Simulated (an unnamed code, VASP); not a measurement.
# Ti: VASP beside the unnamed code

```
Ti
1.0
     4.51529    0.02822    0.00000
    -2.23321    3.89625    0.00000
     0.00000    0.00000    2.79879
Ti
3
Direct
  0.00000 0.00000 0.00000
  0.33333 0.66667 0.50000
  0.66667 0.33333 0.50000
```

Change from the starting cell: strain +0.0125 x Voigt [0, 0, 0, 0, 0, 1], atoms carried along.

Alike in both runs: task single point; functional PBEsol; k mesh 12 × 12 × 18; occupations gaussian, width 0.15 eV; no spin polarisation.

|  | VASP | unnamed code |
| --- | --- | --- |
| version | VASP 6.6.1 | unnamed code |
| potentials or method | VASP PAW PBE potentials, release 64 (Ti_sv) | scalar-relativistic, plane waves, PAW |
| plane-wave cutoff (eV) | 500 | 420 |
| valence electrons in the cell | 36 | 36 |

```tsv
	VASP	unnamed code	unnamed code less VASP
gap on the k mesh at the Fermi level (eV)	none	none	-
pressure (GPa)	-0.3	0.0	+0.26
traceless stress, the component that is largest in VASP (GPa)	-0.74	-0.74	-0.003
rms of the force components (eV/Å)	0.005	0.005	+0.0006
```

VASP's potentials were made for PBE, not for PBEsol. Atom by atom the forces differ by 0.001 eV/Å (rms over components). A gap of «none» marks a metal or a gap that the smearing closes. The functional is the same, so the differences come from potentials, cutoffs and numerics.

Cost of the runs:

|  | VASP | unnamed code |
| --- | --- | --- |
| wall time | not given | 28 s |
| run on | 1 core | 1 thread |
| processor | Intel Xeon Platinum 8559C (Emerald Rapids) | Intel Xeon Platinum 8488C (Sapphire Rapids) |
| launch command | `mpirun -np 1 vasp_std > vasp.out` | `dft run input.yaml --threads 1 --pin off --max-ram 2560MiB --backend cpu --events-out ev --progress --plain --runs-dir out` |

Each time is that of a single run on a shared host, so it is rough. A run may also have computed things that aren't shown. The unnamed code was a development build. These times show the scale of the cost.
